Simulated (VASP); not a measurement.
Input of a VASP 6.6.1 run:

The input INCAR:

```
  PREC = Accurate
  ENCUT = 400
  EDIFF = 1E-6
  ISMEAR = 0
  SIGMA = 0.1
  LREAL = F
  LASPH = T
  NELM = 120
  ALGO = Normal
  ISIF = 2
  LWAVE = F
  LCHARG = F
  GGA = PE
  NBANDS = 72
  GGA_COMPAT = F
```

KPOINTS

```
regular mesh
0
Gamma
  2 2 2
```

The input POSCAR:

```
Sr2Zn2As3
1.0
    6.8536790000     -0.7106220000     -0.1101240000
    0.9934670000      7.4866330000      0.1278740000
   -0.6255900000      0.5777570000      7.4247750000
Sr Zn As
4 4 6
Direct
    0.5913592625      0.1749766741      0.5460111425
    0.8698271119      0.3728364541      0.1287592893
    0.1478132386      0.9471449800      0.5602052006
    0.6732257756      0.7309763480      0.4188497895
    0.2497107767      0.1493034501      0.1787201794
    0.1764230628      0.5001901188      0.9043789343
    0.4021084562      0.5158424232      0.2265904297
    0.7379166262      0.0017846767      0.9268733553
    0.2644704724      0.8194124847      0.0284531173
    0.8430254513      0.7196202424      0.8182848121
    0.0649724358      0.1994282710      0.8220905460
    0.4790525510      0.2516736927      0.8929025676
    0.2663829672      0.4752233413      0.5390464288
    0.4397219928      0.6920131709      0.7393254951
```

Potentials or basis: VASP PAW PBE potentials, release 64 (Sr_sv, Zn, As).

Command:

```console
$ cat potpaw_PBE.64/Sr_sv/POTCAR potpaw_PBE.64/Zn/POTCAR potpaw_PBE.64/As/POTCAR > POTCAR
$ mpirun -np 1 vasp_std > vasp.out
```

Question: What does it give for the largest force?

Answer: 1.303 eV/Å.

Question: Estimate the pressure.

Answer: 0.8 GPa.

Question: What does it give for the band gap on the k mesh?

Answer: Zero (bands 59 and 60 overlap by 0.49 eV).

Stress tensor (GPa, compression positive):
```
 0.84 -0.10 -0.91
-0.10  1.07  0.53
-0.91  0.53  0.51
```

Caveat: the k points lie up to 0.46 Å⁻¹ apart.

Run time: the PBE single point behind this (14 atoms in its input) took 4.1 min (wall time) on one MPI rank of Intel Xeon (Emerald Rapids). The host was shared with other jobs, which can slow a run.
